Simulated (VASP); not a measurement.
A run of VASP 6.6.1 is set up as follows.

File INCAR:

```
SYSTEM = Fe
PREC = Accurate
ENCUT = 520
EDIFF = 1E-6
ISMEAR = -1
SIGMA = 0.06122561905347299
LREAL = .False.
LASPH = .True.
NELM = 80
ALGO = Normal
ISIF = 2
LWAVE = .False.
LCHARG = .True.
GGA = PE
LELF = .True.
LVHAR = .True.
NBANDS = 10
```

The input KPOINTS:

```
regular mesh
0
Gamma
  55 55 55
  0 0 0
```

The input POSCAR:

```
Fe
1.0
   -1.3797434168      1.3797434168      1.3797434168
    1.3797434168     -1.3797434168      1.3797434168
    1.3797434168      1.3797434168     -1.3797434168
Fe
1
Direct
    0.0000000000      0.0000000000      0.0000000000
```

Potentials or basis: VASP PAW PBE potentials, release 64 (Fe).

Run with:

```console
$ cat potpaw_PBE.64/Fe/POTCAR > POTCAR
$ mpirun -np 1 vasp_std > vasp.out
```

Task: What does it give for the pressure?

Result: -0.6 GPa.

Task: Predict the band gap on the k mesh.

Result: Zero (band 4 reaches 7.74 eV, above the bottom of band 5 at 5.58 eV).

Caveat: the run has no spin polarisation. Spin polarisation is off, so any magnetic state and its effect on volume and gap are missing.

Run time: a run of the PBE single point behind this took 2.9 min on one MPI rank of Intel Xeon Platinum 8559C (Emerald Rapids). The host was shared, so the time is rough.
